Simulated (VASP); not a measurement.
**MnSb: single point with r2SCAN**

MnSb:

```
Sb Mn
1.0
     4.14000    0.00000    0.00000
    -2.07000    3.58535    0.00000
     0.00000    0.00000    5.79000
Sb Mn
2 2
Direct
  0.33333 0.66667 0.25000
  0.66667 0.33333 0.75000
  0.00000 0.00000 0.00000
  0.00000 0.00000 0.50000
```

| Property | Result |
| --- | --- |
| Program | VASP 6.6.1 |
| Task | single point |
| Functional | r2SCAN |
| Potentials or basis | VASP PAW PBE potentials, release 64 (Sb, Mn_pv) |
| Cutoff | 520 eV |
| k mesh | 8 × 8 × 5 |
| Occupations | fermi-dirac, width 0.05 eV |
| Spin | collinear spin, ferromagnetic start |
| Starting moments | [0.0, 0.0, 4.5, 4.5] μB |
| Dipole correction | no |
| Further INCAR settings | ALGO = Normal; EDIFF = 1e-06; NBANDS = 30 |

| Property | Result |
| --- | --- |
| Pressure | 0.2 GPa |
| Net moment | 7.36 μB per cell |
| Site moments | Sb -0.18; Mn +3.82 μB |
| Valence electrons inside the program's atomic spheres | Sb 2.48; Mn 11.49 |

Stress tensor (GPa, compression positive):
```
0.27 0.00 0.00
0.00 0.27 0.00
0.00 0.00 0.10
```

Levels at points of the mesh, in eV from the Fermi level:
Spin up:
| k point | band 18 | band 19 | band 20 | band 21 | band 22 | band 23 | band 24 | band 25 | band 26 | band 27 |
| --- | --- | --- | --- | --- | --- | --- | --- | --- | --- | --- |
| (0.00, 0.00, 0.00) | -2.91 | -1.56 | 0.37 | 0.37 | 1.95 | 1.95 | 2.67 | 3.13 | 4.37 | 5.72 |
| (0.50, 0.00, 0.00) | -3.06 | -2.92 | -2.87 | -2.48 | -1.61 | 0.13 | 2.84 | 3.35 | 4.45 | 4.75 |
Spin down:
```
           k point  band 11  band 12  band 13  band 14  band 15  band 16  band 17  band 18
(0.00, 0.00, 0.00)    -2.65    -0.67     0.28     0.28     0.46     0.46     0.74     0.74
(0.50, 0.00, 0.00)    -3.22    -2.56    -2.56    -2.17    -0.81     1.10     1.26     1.36
```

Wall time 14 min on 1 thread of Intel Xeon 8259CL (shared host), peak memory 0.34 GiB.

Caveat: the PAW data sets were made with another functional, which shifts forces and pressure a little; spin-orbit coupling is left out, which moves the levels of the heavy elements; the run started ferromagnetic, and an antiferromagnetic order may lie lower in energy.
